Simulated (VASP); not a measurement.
GaAs, 2 atoms in the cell. Symmetry: F-43m, No. 216, cubic system. The conventional cell has a = 5.603 Å, b = 5.603 Å, c = 5.603 Å, α = 90.00°, β = 90.00°, γ = 90.00°. Ga (site symmetry -43m) has 4 As at 2.43 Å within 3.2 Å. Within 3.2 Å of As (site symmetry -43m) lie 4 Ga at 2.43 Å. 

- Program: VASP 6.6.1
- Task: relaxation of cell and atoms
- Functional: LDA
- Potentials or basis: VASP PAW LDA potentials, release 64 (Ga_d, As)
- Cutoff: 600 eV
- k mesh: 12 × 12 × 12
- Occupations: gaussian, width 0.01 eV
- Spin: no spin polarisation
- Target pressure: 25 GPa
- Dipole correction: no
- Further INCAR settings: ALGO = Normal; EDIFF = 1e-06; IBRION = 2; EDIFFG = -0.001; NSW = 80; ISIF = 3

Potentials or basis: VASP PAW LDA potentials, release 64 (Ga_d, As).

Command:

```bash
$ cat potpaw_LDA.64/Ga_d/POTCAR potpaw_LDA.64/As/POTCAR > POTCAR
$ mpirun -np 1 vasp_std > vasp.out
```

Hardware: 1 thread of AMD EPYC 9R45 96-Core Processor (Zen 5), on a shared host.

**Question.** How long does it take, and how much memory?

**Answer.** It took 2.5 min on 1 thread of AMD EPYC 9R45 96-Core Processor (Zen 5) (shared host), peak memory 0.18 GiB. Counts: scf iterations 83, k points 72, ion steps 16.
